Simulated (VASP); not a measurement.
Input of a VASP 6.6.1 run:

INCAR

```
ALGO = Normal ; EDIFF = 1E-6
ENCUT = 500 ; GGA = PE
GGA_COMPAT = F ; ISIF = 2
ISMEAR = 0 ; LASPH = T
LCHARG = F ; LREAL = F
LWAVE = F ; NBANDS = 15
NELM = 120 ; PREC = Accurate
SIGMA = 0.05
```

Contents of KPOINTS:

```
k-points
0
Gamma
  10 10 10
```

Contents of POSCAR:

```
BaS
1.0
    3.8095880162      0.0000000000      0.0000000000
    0.0000000000      3.8095880162      0.0000000000
    0.0000000000      0.0000000000      3.8095880162
Ba S
1 1
Direct
    0.0000000000      0.0000000000      0.0000000000
    0.5000000000      0.5000000000      0.5000000000
```

Potentials or basis: VASP PAW PBE potentials, release 64 (Ba_sv, S).

Command:

```console
$ cat potpaw_PBE.64/Ba_sv/POTCAR potpaw_PBE.64/S/POTCAR > POTCAR
$ mpirun -np 1 vasp_std > vasp.out
```

(1) Predict the band gap on the k mesh.

(2) What does it give for the pressure?

Results:

(1) 1.41 eV (least direct gap 1.50 eV).

(2) 2.2 GPa.

Caveat: spin-orbit coupling is left out, which moves the levels of the heavy elements.

The PBE single point behind this (2 atoms in its input) needed 33 s of wall time on one MPI rank of AMD EPYC 7R43 (Zen 3). The host was shared with other jobs.
